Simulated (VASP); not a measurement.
Input of a VASP 6.6.1 run:

File INCAR:

```
PREC = Accurate ; ENCUT = 520
EDIFF = 1E-7 ; ISMEAR = 0
SIGMA = 0.1 ; LREAL = False
LASPH = True ; NELM = 60
ALGO = Normal ; ISIF = 2
LWAVE = False ; LCHARG = True
GGA = PE ; LELF = True
LVHAR = True ; NBANDS = 37
```

The input KPOINTS:

```
Automatic mesh
0
Gamma
  6 6 6
```

The input POSCAR:

```
HfNb2Si2O2
1.0
   -2.0494010626      2.0494010626      5.9929765411
    2.0494010626     -2.0494010626      5.9929765411
    2.0494010626      2.0494010626     -5.9929765411
Hf Nb Si O
1 2 2 2
Direct
    0.0000000000      0.0000000000      0.0000000000
    0.7500000000      0.2500000000      0.5000000000
    0.2500000000      0.7500000000      0.5000000000
    0.5956540626      0.5956540626      0.0000000000
    0.4043459374      0.4043459374      0.0000000000
    0.8224053944      0.8224053944      0.0000000000
    0.1775946056      0.1775946056      0.0000000000
```

Potentials or basis: VASP PAW PBE potentials, release 64 (Hf_pv, Nb_sv, Si, O).

Command:

```sh
$ cat potpaw_PBE.64/Hf_pv/POTCAR potpaw_PBE.64/Nb_sv/POTCAR potpaw_PBE.64/Si/POTCAR potpaw_PBE.64/O/POTCAR > POTCAR
$ mpirun -np 1 vasp_std > vasp.out
```

Question: Predict the band gap on the k mesh.

Answer: Zero (bands 28 and 29 overlap by 0.26 eV).

Question: Estimate the largest force.

Answer: 0.120 eV/Å.

Stress tensor (GPa, compression positive):
```
-0.34  0.00  0.00
 0.00 -0.34  0.00
 0.00  0.00 -1.23
```

Caveat: spin-orbit coupling is left out, which moves the levels of the heavy elements.

Cost: the PBE single point behind this (7 atoms in its input) took 4.3 min of wall time on one MPI rank of Intel Xeon Platinum 8488C (Sapphire Rapids). The host was shared, so the time is rough.
